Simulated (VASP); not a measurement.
## Ca: single point with r2SCAN

The system is Ca.

```
Ca
1.0
    -3.65753    3.65753    1.99425
     3.65753   -3.65753    1.99425
     3.65753    3.65753   -1.99425
Ca
2
Direct
  0.75000 0.25000 0.50000
  0.00000 0.00000 0.00000
```

This cell differs from its parent crystal: Sr replaced by Ca, lengths x 0.942, strained.

| Quantity | Value |
| --- | --- |
| Program | VASP 6.6.1 |
| Task | single point |
| Functional | r2SCAN |
| Potentials or basis | VASP PAW PBE potentials, release 64 (Ca_sv) |
| Cutoff | 520 eV |
| k mesh | 12 × 12 × 12 |
| Occupations | gaussian, width 0.1 eV |
| Spin | no spin polarisation |

* Pressure: -2.1 GPa
* Band gap on the k mesh: zero (bands 10 and 11 overlap by 1.47 eV)

Stress tensor (GPa, compression positive):
```
-1.91  0.00  0.00
 0.00 -1.91  0.00
 0.00  0.00 -2.34
```

Levels at points of the mesh, in eV from the Fermi level:
| k point | band 8 | band 9 | band 10 | band 11 | band 12 | band 13 |
| --- | --- | --- | --- | --- | --- | --- |
| (0.00, 0.00, 0.00) | -24.51 | -3.84 | 0.04 | 0.90 | 1.30 | 1.80 |
| (0.50, 0.00, 0.00) | -24.51 | -0.85 | -0.53 | 0.29 | 1.15 | 1.37 |
| (0.50, 0.50, 0.00) | -24.51 | -2.25 | -2.25 | 1.27 | 1.27 | 1.49 |
| (0.50, 0.50, 0.50) | -24.50 | -1.13 | -1.13 | -0.66 | -0.66 | 1.73 |

It took 11 min on 1 thread of Intel(R) Xeon(R) 6975P-C (Granite Rapids), on a shared host, peak memory 0.44 GiB.

Caveat: the cell differs from its parent crystal (Sr replaced by Ca, lengths x 0.942, strained); the PAW data sets were made with another functional, which shifts forces and pressure a little.
